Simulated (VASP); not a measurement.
Wanted: the native input for a VASP 6.6.1 run.

```yaml
Task: single point
Functional: PBE
Potentials_or_basis: VASP PAW PBE potentials, release 64 (Cd, Ag, F)
Cutoff: 600 eV
k_mesh: 10 × 10 × 8
Occupations: gaussian, width 0.1 eV
Spin: collinear spin
Starting_moments: "[0.0, 0.59, 0.0, 0.0, 0.0, 0.0] μB"
Dipole_correction: no
Further_INCAR_settings: ALGO = Normal; EDIFF = 1e-06; NBANDS = 38
```

The structure of CdAgF4 lies in POSCAR:

```
CdAgF4
1.0
    3.8857449376      0.0000000000      0.0000000000
    0.0000000000      3.8857449376      0.0000000000
    0.0000000000      0.0000000000      5.4538642326
Cd Ag F
1 1 4
Direct
    0.0000000000      0.0000000000      0.0000000000
    0.5000000000      0.5000000000      0.5000000000
    0.5000000000      0.0000000000      0.7504711029
    0.0000000000      0.5000000000      0.2495288971
    0.5000000000      0.0000000000      0.2495288971
    0.0000000000      0.5000000000      0.7504711029
```

The cell was generated, and may not be a known phase.

The input as run:

INCAR

```
PREC     = Accurate       # precision mode
ENCUT    = 600            # plane-wave cutoff, eV
EDIFF    = 1E-6           # SCF threshold, eV
ISMEAR   = 0              # smearing method
SIGMA    = 0.1            # smearing width, eV
LREAL    = False          # projectors in reciprocal space
LASPH    = True           # aspherical terms in the spheres
NELM     = 200            # most SCF steps
ALGO     = Normal         # electronic algorithm
ISIF     = 2              # what is computed and relaxed
LWAVE    = False          # write WAVECAR
LCHARG   = False          # write CHGCAR
ISPIN    = 2              # spin polarisation
MAGMOM   = 0 0.59 0 0 0 0 # initial moments
LORBIT   = 11             # projections on sites
LMAXMIX  = 4              # l up to which the mixer works
GGA      = PE             # functional
NBANDS   = 38             # bands
GGA_COMPAT= False        
KPAR     = 4
```

KPOINTS

```
regular mesh
0
Gamma
  10 10 8
```

Potentials or basis: VASP PAW PBE potentials, release 64 (Cd, Ag, F).

Run with:

```bash
$ cat potpaw_PBE.64/Cd/POTCAR potpaw_PBE.64/Ag/POTCAR potpaw_PBE.64/F/POTCAR > POTCAR
$ mpirun -np 4 vasp_std > vasp.out
```

It gave:

| Property | Result |
| --- | --- |
| Pressure | -0.1 GPa |
| Largest force | 0.037 eV/Å |
| Band gap on the k mesh | zero (filled and empty bands overlap) |
| Net moment | 1.00 μB per cell |
| Site moments | Cd -0.00; Ag +0.54; F +0.11 μB |
| Valence electrons inside the program's atomic spheres | Cd 10.08; Ag 9.42; F 6.04 |

It took 5.2 min on 4 MPI ranks on Oxide Virtual Turin-like Processor, on a shared host, peak memory 0.66 GiB a rank.
